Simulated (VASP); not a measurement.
# Hf3H8 (Pm-3m) in VASP: single point with PBE

Aim: the single point of Hf3H8 with PBE.

Program: VASP 6.6.1. These are calculated values, not measurements. Logs are shortened: lines on timing, memory, paths and dates and some standing lists are left out, and cuts for length are marked.

### Step 1. The cell of the first run

Symmetry: Pm-3m, No. 221, cubic system. The conventional cell has a = 4.654 Å, b = 4.654 Å, c = 4.654 Å, α = 90.00°, β = 90.00°, γ = 90.00°. Within 2.7 Å of Hf (site symmetry 4/mmm) lie 8 H at 2.03 Å. H (site symmetry 3m) has 3 Hf at 2.03 Å and 6 H at 2.28 to 2.37 Å within 2.7 Å.

### Step 2. Single point, PBE

POSCAR reads:

```
Hf3H8
1.0
    4.6542751000      0.0000000000      0.0000000000
    0.0000000000      4.6542751000      0.0000000000
    0.0000000000      0.0000000000      4.6542751000
Hf H
3 8
Direct
    0.5000000000      0.0000000000      0.0000000000
    0.0000000000      0.5000000000      0.0000000000
    0.0000000000      0.0000000000      0.5000000000
    0.7452130000      0.7452130000      0.7452130000
    0.2547870000      0.2547870000      0.7452130000
    0.2547870000      0.7452130000      0.2547870000
    0.7452130000      0.2547870000      0.2547870000
    0.7452130000      0.7452130000      0.2547870000
    0.2547870000      0.2547870000      0.2547870000
    0.7452130000      0.2547870000      0.7452130000
    0.2547870000      0.7452130000      0.7452130000
```

INCAR.step1 reads:

```
SYSTEM = Hf3H8
  ALGO = Normal
  EDIFF = 1E-7
  ENCUT = 520
  GGA = PE
  ISIF = 2
  ISMEAR = 0
  LASPH = .TRUE.
  LCHARG = .TRUE.
  LMAXMIX = 4
  LREAL = .FALSE.
  LWAVE = .FALSE.
  NBANDS = 30
  NELM = 100
  PREC = Accurate
  SIGMA = 0.1
```

KPOINTS.step1 reads:

```
k-points
0
G
  8 8 8
  0 0 0
```

INCAR.step2 reads:

```
SYSTEM = Hf3H8
  ALGO = Normal
  EDIFF = 1E-7
  ENCUT = 520
  GGA = PE
  ICHARG = 11
  ISIF = 2
  ISMEAR = -5
  LASPH = .TRUE.
  LCHARG = .FALSE.
  LMAXMIX = 4
  LORBIT = 11
  LREAL = .FALSE.
  LWAVE = .FALSE.
  NEDOS = 2001
  NELM = 100
  PREC = Accurate
  SIGMA = 0.1
```

KPOINTS.step2 reads:

```
k-points
0
G
  12 12 12
  0 0 0
```

Potentials or basis: VASP PAW PBE potentials, release 64 (Hf_pv, H).

Run with:

```
$ cat potpaw_PBE.64/Hf_pv/POTCAR potpaw_PBE.64/H/POTCAR > POTCAR
$ cp INCAR.step1 INCAR
$ cp KPOINTS.step1 KPOINTS
$ mpirun -np 1 vasp_std > vasp.out
$ cp INCAR.step2 INCAR
$ cp KPOINTS.step2 KPOINTS
$ mpirun -np 1 vasp_std > vasp.out
```

OUTCAR:

```text
SYSTEM = Hf3H8
   EDIFF = 1E-7
   ENCUT = 520
   GGA = PE
   ICHARG = 11
   ISIF = 2
   ISMEAR = -5
   LASPH = .TRUE.
   LORBIT = 11
   LREAL = .FALSE.
   NELM = 100
   PREC = Accurate

 ion  position               nearest neighbor table
   1  0.500  0.000  0.000-   4 2.03   5 2.03   6 2.03   7 2.03   8 2.03   9 2.03  10 2.03  11 2.03
                             2 3.29   3 3.29   3 3.29   2 3.29   2 3.29   3 3.29   3 3.29   2 3.29
   2  0.000  0.500  0.000-   4 2.03   5 2.03   6 2.03   7 2.03   8 2.03   9 2.03  10 2.03  11 2.03
                             1 3.29   3 3.29   3 3.29   1 3.29   3 3.29   3 3.29   1 3.29   1 3.29
   3  0.000  0.000  0.500-   4 2.03   5 2.03   6 2.03   7 2.03   8 2.03   9 2.03  10 2.03  11 2.03
                             1 3.29   2 3.29   1 3.29   2 3.29   2 3.29   2 3.29   1 3.29   1 3.29
   4  0.745  0.745  0.745-   1 2.03   2 2.03   3 2.03
   5  0.255  0.255  0.745-   1 2.03   2 2.03   3 2.03
   6  0.255  0.745  0.255-   1 2.03   2 2.03   3 2.03
   7  0.745  0.255  0.255-   1 2.03   2 2.03   3 2.03
   8  0.745  0.745  0.255-   1 2.03   2 2.03   3 2.03
   9  0.255  0.255  0.255-   1 2.03   2 2.03   3 2.03
  10  0.745  0.255  0.745-   1 2.03   2 2.03   3 2.03
  11  0.255  0.745  0.745-   1 2.03   2 2.03   3 2.03

  LATTYP: Found a simple cubic cell.
 ALAT       =     4.6542751000

  Lattice vectors:

 A1 = (   4.6542751000,   0.0000000000,   0.0000000000)
 A2 = (   0.0000000000,   4.6542751000,   0.0000000000)
 A3 = (   0.0000000000,   0.0000000000,   4.6542751000)

Analysis of symmetry for initial positions (statically):
=====================================================================
 Subroutine PRICEL returns:
 Original cell was already a primitive cell.

 Routine SETGRP: Setting up the symmetry group for a
 simple cubic supercell.

 Subroutine GETGRP returns: Found 48 space group operations
 (whereof 48 operations were pure point group operations)
 out of a pool of 48 trial point group operations.

The static configuration has the point symmetry O_h .

Analysis of symmetry for dynamics (positions and initial velocities):
=====================================================================
 Subroutine PRICEL returns:
 Original cell was already a primitive cell.

 Routine SETGRP: Setting up the symmetry group for a
 simple cubic supercell.

 Subroutine GETGRP returns: Found 48 space group operations
 (whereof 48 operations were pure point group operations)
 out of a pool of 48 trial point group operations.

The dynamic configuration has the point symmetry O_h .

 Subroutine INISYM returns: Found 48 space group operations
 (whereof 48 operations are pure point group operations),
 and found     1 'primitive' translations

----------------------------------------------------------------------------------------

                                     Primitive cell

  volume of cell :     100.8222

  direct lattice vectors                    reciprocal lattice vectors
     4.654275100  0.000000000  0.000000000     0.214856230  0.000000000  0.000000000
     0.000000000  4.654275100  0.000000000     0.000000000  0.214856230  0.000000000
     0.000000000  0.000000000  4.654275100     0.000000000  0.000000000  0.214856230

  length of vectors
     4.654275100  4.654275100  4.654275100     0.214856230  0.214856230  0.214856230

  position of ions in fractional coordinates (direct lattice)
     0.500000000  0.000000000  0.000000000
     0.000000000  0.500000000  0.000000000
     0.000000000  0.000000000  0.500000000
     0.745213000  0.745213000  0.745213000
     0.254787000  0.254787000  0.745213000
     0.254787000  0.745213000  0.254787000
     0.745213000  0.254787000  0.254787000
     0.745213000  0.745213000  0.254787000
     0.254787000  0.254787000  0.254787000
     0.745213000  0.254787000  0.745213000
     0.254787000  0.745213000  0.745213000

  ion indices of the primitive-cell ions
   primitive index   ion index
                 1           1
                 2           2
                 3           3
                 4           4
                 5           5
[... 29 lines left out ...]

 Subroutine IBZKPT returns following result:
 ===========================================

 Found     84 irreducible k-points:

 Following reciprocal coordinates:
            Coordinates               Weight
  0.000000  0.000000  0.000000      1.000000
  0.083333  0.000000  0.000000      6.000000
  0.166667  0.000000  0.000000      6.000000
  0.250000  0.000000  0.000000      6.000000
  0.333333  0.000000  0.000000      6.000000
  0.416667  0.000000  0.000000      6.000000
[... 16 lines left out ...]
  0.333333  0.333333  0.000000     12.000000
  0.416667  0.333333  0.000000     24.000000
 [... further k-points ...]
   k-points           NKPTS =     84   k-points in BZ     NKDIM =     84   number of bands    NBANDS=     25
   number of dos      NEDOS =   2001   number of ions     NIONS =     11
   total plane-waves  NPLWV =  46656
   dimension x,y,z NGX =    36 NGY =   36 NGZ =   36
   dimension x,y,z NGXF=    72 NGYF=   72 NGZF=   72
   ions per type =               3   8
   NGX,Y,Z   is equivalent  to a cutoff of  12.86, 12.86, 12.86 a.u.
   NGXF,Y,Z  is equivalent  to a cutoff of  25.72, 25.72, 25.72 a.u.
 SYSTEM =  Hf3H8
   PREC   = accura    normal or accurate (medium, high low for compatibility)
   ISTART =      0    job   : 0-new  1-cont  2-samecut
   ICHARG =     11    charge: 1-file 2-atom 10-const
   ISPIN  =      1    spin polarized calculation?
   LNONCOLLINEAR =      F non collinear calculations
   LSORBIT =      F    spin-orbit coupling
   LASPH  =      T    aspherical Exc in radial PAW
   ENCUT  =  520.0 eV  38.22 Ry    6.18 a.u.   8.65  8.65  8.65*2*pi/ulx,y,z
   NELM   =    100;   NELMIN=  2; NELMDL=  0     # of ELM steps
   EDIFF  = 0.1E-06   stopping-criterion for ELM
   LREAL  =      F    real-space projection
   EDIFFG = 0.1E-05   stopping-criterion for IOM
   NSW    =      0    number of steps for IOM
   IBRION =     -1    ionic relax: 0-MD 1-quasi-New 2-CG
   NFREE  =      0    steps in history (QN), initial steepest desc. (CG)
   ISIF   =      2    stress and relaxation
   ISYM   =      2    0-nonsym 1-usesym 2-fastsym
   POTIM  = 0.5000    time-step for ionic-motion
   TEBEG  =    0.0;   TEEND  =   0.0 temperature during run
   PSTRESS=    0.0 pullay stress
   NELECT =      38.0000    total number of electrons
   NUPDOWN=      -1.0000    fix difference up-down
   EMIN   =  10.00;   EMAX   =-10.00  energy-range for DOS
   EFERMI =   0.00;   METHOD = LEGACY
   ISMEAR =    -5;   SIGMA  =   0.10  broadening in eV -4-tet -1-fermi 0-gaus
   EFERMI_NEDOS =   21; number of points for ismear=-14 and -15
   IALGO  =     38    algorithm
   IMIX   =      4    mixing-type and parameters
     AMIX     =   0.40;   BMIX     =  1.00
     AMIX_MAG =   1.60;   BMIX_MAG =  1.00
  volume/ion in A,a.u.               =       9.17        61.85
  Fermi-wavevector in a.u.,A,eV,Ry     =   1.182544  2.234684 19.026528  1.398410
  Thomas-Fermi vector in A             =   2.318796
   LORBIT       =     11    0 simple, 1 ext, 2 COOP (PROOUT), +10 PAW based schemes
   GGA     = PE    functional components
   LHFCALC =     F    Hartree Fock is set to
   AEXX    =    0.0000 exact exchange contribution
   IVDW    =     0    specifies the selected vdW correction
   LEPSILON=     F    determine dielectric tensor
   LRPA    =     F    only Hartree local field effects (RPA)
 non-spin polarized calculation
 Fermi weights with tetrahedron method with Bloechl corrections
  energy-cutoff  :      520.00
  volume of cell :      100.82
 maximum number of plane-waves:      2800
 NGX is ok and might be reduce to    36

 number of electron      38.0000005 magnetization

 Free energy of the ion-electron system (eV)
  ---------------------------------------------------
  ext. energy  EPLUGINS =         0.00000000
  ---------------------------------------------------
  free energy    TOTEN  =       -60.78723524 eV

  energy without entropy =      -60.78723524  energy(sigma->0) =      -60.78723524

 E-fermi :   3.0657     XC(G=0): -10.3711

 val. band max:        3.0953807833   @ k =   0.5000   0.1667   0.1667
 cond. band min:       3.0675003619   @ k =   0.3333   0.2500   0.2500
 fundamental gap:     -0.0278804214
 Fermi energy:         3.0657489118

 k-point     1 :       0.0000    0.0000    0.0000
  band No.  band energies     occupation
      1     -27.9756      2.00000
      2     -27.9756      2.00000
      3     -27.9756      2.00000
      4     -27.6663      2.00000
      5     -27.6663      2.00000
      6     -27.6663      2.00000
[... 661 lines left out ...]
     24       5.7935      0.00000
     25       6.0216      0.00000

 [... further k-points ...]

------------------------ aborting loop because EDIFF is reached ----------------------------------------

  FORCE on cell =-STRESS in cart. coord.  units (eV):
  Direction    XX          YY          ZZ          XY          YZ          ZX
  --------------------------------------------------------------------------------------
  -------------------------------------------------------------------------------------
  Total       -0.4988244     -0.4988244     -0.4988244      0.0000000     -0.0000000      0.0000000
  in kB       -7.9268768     -7.9268768     -7.9268768      0.0000000     -0.0000000      0.0000000
  external PRESSURE =      -7.9268768 kB  Pullay stress =       0.0000000 kB

 VOLUME and BASIS-vectors are now :
 -----------------------------------------------------------------------------
  energy-cutoff  :      520.00
  volume of cell :      100.82
      direct lattice vectors                 reciprocal lattice vectors
     4.654275100  0.000000000  0.000000000     0.214856230  0.000000000  0.000000000
     0.000000000  4.654275100  0.000000000     0.000000000  0.214856230  0.000000000
     0.000000000  0.000000000  4.654275100     0.000000000  0.000000000  0.214856230

 POSITION                                       TOTAL-FORCE (eV/Angst)
 -----------------------------------------------------------------------------------
      2.32714      0.00000      0.00000        -0.000000     -0.000000     -0.000000
      0.00000      2.32714      0.00000        -0.000000     -0.000000     -0.000000
      0.00000      0.00000      2.32714        -0.000000     -0.000000     -0.000000
      3.46843      3.46843      3.46843         0.005335      0.005335      0.005335
      1.18585      1.18585      3.46843        -0.005335     -0.005335      0.005335
      1.18585      3.46843      1.18585        -0.005335      0.005335     -0.005335
      3.46843      1.18585      1.18585         0.005335     -0.005335     -0.005335
      3.46843      3.46843      1.18585         0.005335      0.005335     -0.005335
      1.18585      1.18585      1.18585        -0.005335     -0.005335     -0.005335
      3.46843      1.18585      3.46843         0.005335     -0.005335      0.005335
      1.18585      3.46843      3.46843        -0.005335      0.005335      0.005335
 -----------------------------------------------------------------------------------
    total drift:                                0.000000      0.000000     -0.000000

  FREE ENERGIE OF THE ION-ELECTRON SYSTEM (eV)
  ---------------------------------------------------
  free  energy   TOTEN  =       -60.7872352364 eV

  energy  without entropy=      -60.7872352364  energy(sigma->0) =      -60.78723524

 total charge

# of ion       s       p       d       tot
------------------------------------------
    1        0.294   6.497   1.578   8.369
    2        0.294   6.497   1.578   8.369
    3        0.294   6.497   1.578   8.369
    4        0.571   0.012   0.000   0.583
    5        0.571   0.012   0.000   0.583
    6        0.571   0.012   0.000   0.583
    7        0.571   0.012   0.000   0.583
    8        0.571   0.012   0.000   0.583
    9        0.571   0.012   0.000   0.583
   10        0.571   0.012   0.000   0.583
   11        0.571   0.012   0.000   0.583
--------------------------------------------------
tot          5.453  19.585   4.733  29.771
```

Wall time 4 min (1 thread of Intel Xeon 8259CL, shared host); peak memory 0.32 GiB.

Results:

| Property | Result |
| --- | --- |
| Valence electrons inside the program's atomic spheres | Hf 8.37; H 0.58 |

Caveat: spin-orbit coupling is left out, which moves the levels of the heavy elements.
